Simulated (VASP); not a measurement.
# Mg3WSe2 (an interface model) in VASP: relaxation of the atoms with PBEsol+D4

Aim: the relaxation of the atoms of Mg3WSe2 (an interface model) with PBEsol+D4.

Program: VASP 6.6.1. These are calculated values, not measurements. Logs are shortened: lines on timing, memory, paths and dates and some standing lists are left out, and cuts for length are marked.

## (1) The cell of the first run

The cell holds layers of an interface, 6 atoms: a = 3.250 Å, b = 3.250 Å, c = 25.397 Å, α = 90.00°, β = 90.00°, γ = 120.00°.

## (2) Relaxation of the atoms, PBEsol+D4

Input file INCAR:

```
SYSTEM = Mg3WSe2
ALGO = Normal
DIPOL = 0.5 0.5 0.513
EDIFF = 1E-7
EDIFFG = -0.02
ENCUT = 520
GGA = PS
GGA_COMPAT = .FALSE.
IBRION = 2
IDIPOL = 3
ISIF = 2
ISMEAR = 1
IVDW = 13
LASPH = .TRUE.
LCHARG = .FALSE.
LDIPOL = .TRUE.
LREAL = .FALSE.
LWAVE = .FALSE.
NELM = 120
NELMDL = -8
NELMIN = 4
NSW = 80
PREC = Accurate
SIGMA = 0.1
```

Input file KPOINTS:

```
k-points
0
G
  12 12 1
  0 0 0
```

Input file POSCAR:

```
Mg3WSe2
1.0
    3.2499140245      0.0000000000      0.0000000000
   -1.6249570122      2.8145081053      0.0000000000
    0.0000000000      0.0000000000     25.3967271055
Mg Se W
3 2 1
Selective dynamics
Direct
    0.6666666667      0.3333333333      0.2756260667  F F F
    0.3333333333      0.6666666667      0.3765331703  T T T
    0.6666666667      0.3333333333      0.4751449823  T T T
    0.6666666667      0.3333333333      0.5838301956  T T T
    0.6666666667      0.3333333333      0.7166014721  T T T
    0.3333333333      0.6666666667      0.6504348374  T T T
```

Potentials or basis: VASP PAW PBE potentials, release 64 (Mg, Se, W_sv).

Run with:

```sh
> cat potpaw_PBE.64/Mg/POTCAR potpaw_PBE.64/Se/POTCAR potpaw_PBE.64/W_sv/POTCAR > POTCAR
> mpirun -np 1 vasp_std > vasp.out
```

OUTCAR:

```text
SYSTEM = Mg3WSe2
   EDIFF = 1E-7
   EDIFFG = -0.02
   ENCUT = 520
   GGA = PS
   IBRION = 2
   ISIF = 2
   ISMEAR = 1
   IVDW = 13
   LASPH = .TRUE.
   LREAL = .FALSE.
   NELM = 120
   NELMDL = -8
   NELMIN = 4
   NSW = 80
   PREC = Accurate

 ion  position               nearest neighbor table
   1  0.667  0.333  0.276-   2 3.18   2 3.18   2 3.18
   2  0.333  0.667  0.377-   3 3.13   3 3.13   3 3.13   1 3.18   1 3.18   1 3.18
   3  0.667  0.333  0.475-   4 2.76   2 3.13   2 3.13   2 3.13
   4  0.667  0.333  0.584-   6 2.53   6 2.53   6 2.53   3 2.76
   5  0.667  0.333  0.717-   6 2.52   6 2.52   6 2.52
   6  0.333  0.667  0.650-   5 2.52   5 2.52   5 2.52   4 2.53   4 2.53   4 2.53

  LATTYP: Found a hexagonal cell.
 ALAT       =     3.2499140245
 C/A-ratio  =     7.8145842979

  Lattice vectors:

 A1 = (   3.2499140245,   0.0000000000,   0.0000000000)
 A2 = (  -1.6249570122,   2.8145081053,   0.0000000000)
 A3 = (   0.0000000000,   0.0000000000,  25.3967271055)

Analysis of symmetry for initial positions (statically):
=====================================================================
 Subroutine PRICEL returns:
 Original cell was already a primitive cell.

 Routine SETGRP: Setting up the symmetry group for a
 hexagonal supercell.

 Subroutine GETGRP returns: Found  6 space group operations
 (whereof  6 operations were pure point group operations)
 out of a pool of 24 trial point group operations.

The static configuration has the point symmetry C_3v.

Analysis of symmetry for dynamics (positions and initial velocities):
=====================================================================
 Subroutine PRICEL returns:
 Original cell was already a primitive cell.

 Routine SETGRP: Setting up the symmetry group for a
 hexagonal supercell.

 Subroutine GETGRP returns: Found  6 space group operations
 (whereof  6 operations were pure point group operations)
 out of a pool of 24 trial point group operations.

The dynamic configuration has the point symmetry C_3v.

Analysis of constrained symmetry for selective dynamics:
=====================================================================
 Subroutine PRICEL returns:
 Original cell was already a primitive cell.

 Routine SETGRP: Setting up the symmetry group for a
 hexagonal supercell.

 Subroutine GETGRP returns: Found  6 space group operations
 (whereof  6 operations were pure point group operations)
 out of a pool of 24 trial point group operations.

The constrained configuration has the point symmetry C_3v.

 Subroutine INISYM returns: Found  6 space group operations
 (whereof  6 operations are pure point group operations),
 and found     1 'primitive' translations

----------------------------------------------------------------------------------------

                                     Primitive cell

  volume of cell :     232.3016

  direct lattice vectors                    reciprocal lattice vectors
     3.249914025  0.000000000  0.000000000     0.307700448  0.177650936  0.000000000
    -1.624957012  2.814508105  0.000000000     0.000000000  0.355301873  0.000000000
     0.000000000  0.000000000 25.396727105     0.000000000  0.000000000  0.039375152

  length of vectors
     3.249914025  3.249914024 25.396727105     0.355301873  0.355301873  0.039375152

  position of ions in fractional coordinates (direct lattice)
     0.666666667  0.333333333  0.275626067
     0.333333333  0.666666667  0.376533170
     0.666666667  0.333333333  0.475144982
     0.666666667  0.333333333  0.583830196
     0.666666667  0.333333333  0.716601472
     0.333333333  0.666666667  0.650434837

  ion indices of the primitive-cell ions
   primitive index   ion index
                 1           1
                 2           2
                 3           3
                 4           4
                 5           5
                 6           6

----------------------------------------------------------------------------------------

 KPOINTS: k-points

Automatic generation of k-mesh.
 Grid dimensions read from file:
 generate k-points for:   12   12    1

 Generating k-lattice:

  Cartesian coordinates                     Fractional coordinates (reciprocal lattice)
     0.025641704  0.014804245  0.000000000     0.083333333  0.000000000  0.000000000
     0.000000000  0.029608489  0.000000000     0.000000000  0.083333333  0.000000000
     0.000000000  0.000000000  0.039375152     0.000000000  0.000000000  1.000000000

  Length of vectors
     0.029608489  0.029608489  0.039375152

  Shift w.r.t. Gamma in fractional coordinates (k-lattice)
     0.000000000  0.000000000  0.000000000

 Subroutine IBZKPT returns following result:
 ===========================================

 Found     19 irreducible k-points:

 Following reciprocal coordinates:
            Coordinates               Weight
  0.000000  0.000000  0.000000      1.000000
  0.083333  0.000000  0.000000      6.000000
  0.166667  0.000000  0.000000      6.000000
  0.250000  0.000000  0.000000      6.000000
  0.333333 -0.000000  0.000000      6.000000
  0.416667 -0.000000  0.000000      6.000000
[... 11 lines left out ...]
  0.333333  0.250000  0.000000     12.000000
  0.333333  0.333333  0.000000      2.000000
   k-points           NKPTS =     19   k-points in BZ     NKDIM =     19   number of bands    NBANDS=     20
   number of dos      NEDOS =    301   number of ions     NIONS =      6
   total plane-waves  NPLWV = 110592
   dimension x,y,z NGX =    24 NGY =   24 NGZ =  192
   dimension x,y,z NGXF=    48 NGYF=   48 NGZF=  384
   ions per type =               3   2   1
   NGX,Y,Z   is equivalent  to a cutoff of  12.28, 12.28, 12.57 a.u.
   NGXF,Y,Z  is equivalent  to a cutoff of  24.55, 24.55, 25.14 a.u.
 SYSTEM =  Mg3WSe2
   PREC   = accura    normal or accurate (medium, high low for compatibility)
   ISTART =      0    job   : 0-new  1-cont  2-samecut
   ICHARG =      2    charge: 1-file 2-atom 10-const
   ISPIN  =      1    spin polarized calculation?
   LNONCOLLINEAR =      F non collinear calculations
   LSORBIT =      F    spin-orbit coupling
   LASPH  =      T    aspherical Exc in radial PAW
   ENCUT  =  520.0 eV  38.22 Ry    6.18 a.u.   6.04  6.04 47.22*2*pi/ulx,y,z
   NELM   =    120;   NELMIN=  4; NELMDL= -8     # of ELM steps
   EDIFF  = 0.1E-06   stopping-criterion for ELM
   LREAL  =      F    real-space projection
   EDIFFG = -.2E-01   stopping-criterion for IOM
   NSW    =     80    number of steps for IOM
   IBRION =      2    ionic relax: 0-MD 1-quasi-New 2-CG
   NFREE  =      1    steps in history (QN), initial steepest desc. (CG)
   ISIF   =      2    stress and relaxation
   ISYM   =      2    0-nonsym 1-usesym 2-fastsym
   POTIM  = 0.5000    time-step for ionic-motion
   TEBEG  =    0.0;   TEEND  =   0.0 temperature during run
   PSTRESS=    0.0 pullay stress
   NELECT =      32.0000    total number of electrons
   NUPDOWN=      -1.0000    fix difference up-down
   EMIN   =  10.00;   EMAX   =-10.00  energy-range for DOS
   EFERMI =   0.00;   METHOD = LEGACY
   ISMEAR =     1;   SIGMA  =   0.10  broadening in eV -4-tet -1-fermi 0-gaus
   EFERMI_NEDOS =   21; number of points for ismear=-14 and -15
   IALGO  =     38    algorithm
   IMIX   =      4    mixing-type and parameters
     AMIX     =   0.40;   BMIX     =  1.00
     AMIX_MAG =   1.60;   BMIX_MAG =  1.00
  volume/ion in A,a.u.               =      38.72       261.27
  Fermi-wavevector in a.u.,A,eV,Ry     =   0.845488  1.597741  9.726124  0.714850
  Thomas-Fermi vector in A             =   1.960684
   LORBIT       =      0    0 simple, 1 ext, 2 COOP (PROOUT), +10 PAW based schemes
   GGA     = PS    functional components
   LHFCALC =     F    Hartree Fock is set to
   AEXX    =    0.0000 exact exchange contribution
   IVDW    =    13    specifies the selected vdW correction
   LEPSILON=     F    determine dielectric tensor
   LRPA    =     F    only Hartree local field effects (RPA)
 conjugate gradient relaxation of ions
 non-spin polarized calculation
 Methfessel and Paxton  Order N= 1 SIGMA  =   0.10
  energy-cutoff  :      520.00
  volume of cell :      232.30
 maximum number of plane-waves:      6330
   NGX = 13   NGY = 13   NGZ = 95

 dipolmoment           0.000000      0.000000     -0.006238 electrons x Angstroem

--------------------------------------- Ionic step        1  -------------------------------------------

 number of electron      32.0000002 magnetization

 Free energy of the ion-electron system (eV)
  ---------------------------------------------------
  ext. energy  EPLUGINS =         0.00000000
  ---------------------------------------------------
  free energy    TOTEN  =       -27.84121240 eV

  energy without entropy =      -27.83776951  energy(sigma->0) =      -27.84006477

------------------------ aborting loop because EDIFF is reached ----------------------------------------

 vacuum level on the upper side and lower side of the slab       (xc-potential included)        -0.010        -0.386

  DFT-D4 for vdW energy calculation

  Edisp (eV):   -0.92186

  FORCE on cell =-STRESS in cart. coord.  units (eV):
  Direction    XX          YY          ZZ          XY          YZ          ZX
  --------------------------------------------------------------------------------------
  -------------------------------------------------------------------------------------
  Total      -0.40604    -0.40604    -0.07852    -0.00000     0.00000    -0.00000
  in kB      -2.80043    -2.80043    -0.54153    -0.00000     0.00000    -0.00000
  external pressure =       -2.05 kB  Pullay stress =        0.00 kB
[... 157 lines left out ...]
  energy  without entropy=      -28.7598211285  energy(sigma->0) =      -28.76213027

--------------------------------------- Ionic step        5  -------------------------------------------

 number of electron      32.0000002 magnetization

 dipolmoment           0.000000      0.000000      0.017995 electrons x Angstroem

 Free energy of the ion-electron system (eV)
  ---------------------------------------------------
  ext. energy  EPLUGINS =         0.00000000
  ---------------------------------------------------
  free energy    TOTEN  =       -27.84174729 eV

  energy without entropy =      -27.83829375  energy(sigma->0) =      -27.84059611

 E-fermi :   1.1280     XC(G=0):  -5.8755

 val. band max:        1.0965561913   @ k =   0.3333   0.1667   0.0000
 cond. band min:       1.1412142050   @ k =   0.1667   0.0833   0.0000
 fundamental gap:      0.0446580137
 Fermi energy:         1.1280250317

 k-point     1 :       0.0000    0.0000    0.0000
  band No.  band energies     occupation
      1     -74.1730      2.00000
      2     -38.4620      2.00000
      3     -38.2825      2.00000
      4     -38.2825      2.00000
      5     -15.3532      2.00000
      6     -14.0954      2.00000
[... 12 lines left out ...]
     19       2.6692     -0.00000
[... 400 lines left out ...]
      6     -12.6994      2.00000
[... 12 lines left out ...]
     19       1.6980     -0.00000
     20       2.4965     -0.00000

------------------------ aborting loop because EDIFF is reached ----------------------------------------

 vacuum level on the upper side and lower side of the slab       (xc-potential included)         0.076        -0.320

  DFT-D4 for vdW energy calculation

  Edisp (eV):   -0.92156

  FORCE on cell =-STRESS in cart. coord.  units (eV):
  Direction    XX          YY          ZZ          XY          YZ          ZX
  --------------------------------------------------------------------------------------
  -------------------------------------------------------------------------------------
  Total      -0.28668    -0.28668    -0.09731    -0.00000     0.00000     0.00000
  in kB      -1.97723    -1.97723    -0.67118    -0.00000     0.00000     0.00000
  external pressure =       -1.54 kB  Pullay stress =        0.00 kB
[... 21 lines left out ...]
  FREE ENERGIE OF THE ION-ELECTRON SYSTEM (eV)
  ---------------------------------------------------
  free  energy   TOTEN  =       -28.7633039334 eV

  energy  without entropy=      -28.7598503888  energy(sigma->0) =      -28.76215275

 reached required accuracy - stopping structural energy minimisation

 vacuum level on the upper side and lower side of the slab         4.813         4.408
```

Run time: 11 min. Hardware: 1 thread of Intel Xeon 8259CL, shared host; peak memory 0.41 GiB.

Results:

- Free energy: -28.7633 eV
- Energy gained by relaxing: 0.0 meV/atom
- Ionic steps: 5
- Band gap on the k mesh: zero (bands 16 and 17 overlap by 0.11 eV)
- Dispersion energy per atom: -0.154 eV

The path:
```csv
step,energy change (eV),largest force on free atoms (eV/Å),pressure (GPa)
1,0.0000,0.0627,-0.20
2,-0.0002,0.0508,0.09
3,-0.0002,0.0437,0.07
4,-0.0002,0.0385,-0.28
5,-0.0002,0.0102,-0.15
```

Final structure:
```
Mg Se W
1.0
     3.24991    0.00000    0.00000
    -1.62496    2.81451    0.00000
     0.00000    0.00000   25.39673
Mg Se W
3 2 1
Direct
  0.66667 0.33333 0.27563
  0.33333 0.66667 0.37657
  0.66667 0.33333 0.47511
  0.66667 0.33333 0.58368
  0.66667 0.33333 0.71672
  0.33333 0.66667 0.65043
```

Caveat: the PAW data sets were made with another functional, which shifts forces and pressure a little; spin-orbit coupling is left out, which moves the levels of the heavy elements.

The gap in the log of VASP goes by the Fermi energy; the results here count the filled bands.